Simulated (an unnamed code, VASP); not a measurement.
Tl2H in VASP and in the unnamed code

```
Tl H
1.0
     1.64766    0.95128    6.37949
    -1.64766    0.95128    6.37949
     0.00000   -1.90255    6.37949
Tl H
2 1
Cartesian
  0.0000 0.0000 14.3232
  0.0000 0.0000 11.1941
  0.0000 0.0000 0.0000
```

Alike in both runs: task relaxation of cell and atoms; functional PBE; k mesh 6 × 6 × 6; occupations gaussian, width 0.1 eV; no spin polarisation.

|  | VASP | unnamed code |
| --- | --- | --- |
| version | VASP 6.6.1 | unnamed code |
| potentials or method | VASP PAW PBE potentials, release 64 (Tl_d, H) | scalar-relativistic, plane waves, PAW |
| plane-wave cutoff (eV) | 600 | 420 |
| valence electrons in the cell | 27 | 27 |

|  | VASP | unnamed code | unnamed code less VASP |
| --- | --- | --- | --- |
| gap on the k mesh at the Fermi level, each at its own relaxed structure (eV) | none | none | - |
| relaxed volume (Å³/atom) | 24.00 | 24.10 | +0.100 |
| relaxed length of the cell vector where the two differ most in proportion (Å) | 6.830 | 6.839 | +0.0086 |

A gap of «none» marks a metal or a gap that the smearing closes.

The k mesh is coarse, so the values compare programs but aren't converged. Neither program's run includes spin-orbit coupling. Noted on VASP's run: the volume moved by over 15 %.

Run times:

|  | VASP | unnamed code |
| --- | --- | --- |
| wall time | not given | 44 s |
| run on | 1 core | 1 thread |
| processor | Intel Xeon 6975P-C (Granite Rapids) | Arm Neoverse V1 |
| launch command | `mpirun -np 1 vasp_std > vasp.out` | `dft run input.yaml --threads 1 --pin off --max-ram 2560MiB --backend cpu --events-out ev --progress --plain --runs-dir out` |

Each run was timed once on a shared host, so it is rough. The unnamed code's time covers its whole relaxation, of 12 steps. The unnamed code was a development build. These times show the scale of the cost.
